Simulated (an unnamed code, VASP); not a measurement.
## InSb3: VASP beside the unnamed code

File INCAR:

```
SYSTEM = InSb3
PREC = Accurate
ENCUT = 520
EDIFF = 1E-7
ISMEAR = 0
SIGMA = 0.1
LREAL = .FALSE.
LASPH = .TRUE.
NELM = 100
ALGO = Normal
ISIF = 2
LWAVE = .FALSE.
LCHARG = .FALSE.
GGA = PE
NBANDS = 22
```

The input KPOINTS:

```
regular mesh
0
G
  4 4 4
  0 0 0
```

Contents of POSCAR:

```
InSb3
1.0
    4.8063670000      0.0000000000      0.0000000000
    0.0000000000      4.8063670000      0.0000000000
    0.0000000000      0.0000000000      4.8063670000
In Sb
1 3
Direct
    0.0000000000      0.0000000000      0.0000000000
    0.5000000000      0.0000000000      0.5000000000
    0.0000000000      0.5000000000      0.5000000000
    0.5000000000      0.5000000000      0.0000000000
```

Input for the unnamed code:

```yaml
crystal:
  lattice:
    - [4.806367, 0.0, 0.0]
    - [0.0, 4.806367, 0.0]
    - [0.0, 0.0, 4.806367]
  atoms:
    - { symbol: In, position: [0.0, 0.0, 0.0] }
    - { symbol: Sb, position: [0.5, 0.0, 0.5] }
    - { symbol: Sb, position: [0.0, 0.5, 0.5] }
    - { symbol: Sb, position: [0.5, 0.5, 0.0] }
basis:
  ecutwfc: 420
kpoints:
  mp_grid: { grid: [4, 4, 4] }
hamiltonian:
  xc: pbe
scf:
  occupations: { method: gaussian, width: 0.1 }
output:
  forces: true
  stress: true
  eigenvalues: true
```

Alike in both runs: task single point; functional PBE; k mesh 4 × 4 × 4; occupations gaussian, width 0.1 eV; no spin polarisation.

|  | VASP | unnamed code |
| --- | --- | --- |
| version | VASP 6.6.1 | unnamed code |
| potentials or method | VASP PAW PBE potentials, release 64 (In_d, Sb) | scalar-relativistic, plane waves, PAW |
| plane-wave cutoff (eV) | 520 | 420 |
| valence electrons in the cell | 28 | 58 |

```csv
,VASP,unnamed code,unnamed code less VASP
gap on the k mesh at the Fermi level (eV),none,none,-
pressure (GPa),0.4,0.5,+0.09
```

A gap of «none» marks a metal or a gap that the smearing closes. VASP's potentials hold 28 valence electrons a cell and the unnamed code's 58, so a difference there can come from the potentials and not from the codes.

Neither program's run includes spin-orbit coupling.

How long it took:

|  | VASP | unnamed code |
| --- | --- | --- |
| wall time | not given | 2 s |
| run on | 1 core | 2 threads |
| processor | Intel Xeon Platinum 8488C (Sapphire Rapids) | Intel Xeon Platinum 8175M (Skylake/Cascade Lake) |
| launch command | `mpirun -np 1 vasp_std > vasp.out` | `dft run input.yaml --threads 2 --pin off --max-ram 5120MiB --backend cpu --events-out ev --progress --plain --runs-dir out` |

Each run was timed once on a shared host, so it is rough. A run may also have computed things that aren't shown. The unnamed code was a development build.
